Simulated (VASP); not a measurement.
PbSe:

```
Pb Se
1.0
     0.00000    6.12130    6.12130
     6.12130    0.00000    6.12130
     6.12130    6.12130    0.00000
Pb Se
8 8
Direct
  0.00000 0.00000 0.00000
  0.00000 0.00000 0.50000
  0.00000 0.50000 0.00000
  0.00000 0.50000 0.50000
  0.50000 0.00000 0.00000
  0.50000 0.00000 0.50000
  0.50000 0.50000 0.00000
  0.50000 0.50000 0.50000
  0.25000 0.25000 0.25000
  0.25000 0.25000 0.75000
  0.25000 0.75000 0.25000
  0.25000 0.75000 0.75000
  0.75000 0.25000 0.25000
  0.75000 0.25000 0.75000
  0.75000 0.75000 0.25000
  0.75000 0.75000 0.75000
```

Base run:

```yaml
Program: VASP 6.6.1
Functional: LDA
Potentials_or_basis: VASP PAW LDA potentials, release 64 (Pb_d, Se)
Cutoff: 400 eV
k_mesh: 3 × 3 × 3
Occupations: fermi-dirac, width 0.02 eV
Spin: no spin polarisation
```

Its results: pressure -2.1 GPa.

Task: The run is repeated on the same cell with these changes: functional from LDA to PBEsol; potentials or basis from VASP PAW LDA potentials, release 64 (Pb_d, Se) to VASP PAW PBE potentials, release 64 (Pb_d, Se). What comes out?

Result: Pressure -0.6 GPa.

Caveats: the PAW data sets were made with another functional, which shifts forces and pressure a little (at least some runs).

Time and hardware: of two timed runs behind this (inputs of 16 atoms), the shorter took 3.6 min of wall time and the longer 4.5 min, on one MPI rank of Intel Xeon 8259CL. Launch command: `mpirun -np 1 vasp_std > vasp.out`. The hosts were shared with other jobs.
